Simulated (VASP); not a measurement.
A run of VASP 6.6.1:

INCAR

```
SYSTEM = ZnH12Cl2O6
  PREC = Accurate
  ENCUT = 520
  EDIFF = 1E-6
  ISMEAR = -1
  SIGMA = 0.05
  LREAL = .False.
  LASPH = .True.
  NELM = 120
  ALGO = Normal
  ISIF = 2
  LWAVE = .False.
  LCHARG = .False.
  GGA = PE
  IVDW = 12
  NBANDS = 53
  GGA_COMPAT = .False.
```

The input KPOINTS:

```
Automatic mesh
0
Gamma
  1 1 1
  0 0 0
```

POSCAR

```
ZnH12Cl2O6
1.0
    6.2658270000      0.0000000000      0.0000000000
    0.0000000000      6.2658270000      0.0000000000
    0.0000000000      0.0000000000      6.2658270000
O H Zn Cl
6 12 1 2
Direct
    0.1206863835      0.5096214753      0.3116906994
    0.9421900732      0.8700687076      0.3434343144
    0.1331827387      0.4783087691      0.6685151058
    0.5391786272      0.5667408309      0.2888684925
    0.2944383878      0.0973853890      0.5256608585
    0.6300205863      0.9358700775      1.0312605184
    0.0472244127      0.6575987495      0.3501852190
    0.2816866792      0.5373113557      0.3272193758
    0.9202935223      0.9463874441      0.4763776593
    0.8318135818      0.9033604024      0.2340153981
    0.2155501580      0.3342256337      0.6546781454
   -0.0119537293      0.4013197300      0.6539440045
    0.6133587793      0.5076424868      0.1627718097
    0.6346488660      0.5285016647      0.4004579124
    0.4170239619      0.1063227568      0.4297277917
    0.1813487669      0.0412236086      0.4278605202
    0.6699355089      1.0467732352      0.9212191783
    0.5808810234      0.8140824826      0.9481110794
    0.1919778506      0.0111238309     -0.0440005765
    0.7173354770      0.2615935614      0.6399634079
    0.1318580931      0.4933746176      0.9961973096
```

Potentials or basis: VASP PAW PBE potentials, release 64 (O, H, Zn, Cl).

The run is started by

```bash
$ cat potpaw_PBE.64/O/POTCAR potpaw_PBE.64/H/POTCAR potpaw_PBE.64/Zn/POTCAR potpaw_PBE.64/Cl/POTCAR > POTCAR
$ mpirun -np 1 vasp_gam > vasp.out
```

Hardware: 1 thread of Intel Xeon 8259CL, on a shared host.

Problem. How long does it take, and how much memory?

Solution. Run time: 42 s on 1 thread of Intel Xeon 8259CL (shared host), peak memory 0.32 GiB. Counts: scf iterations 17, k points 1.
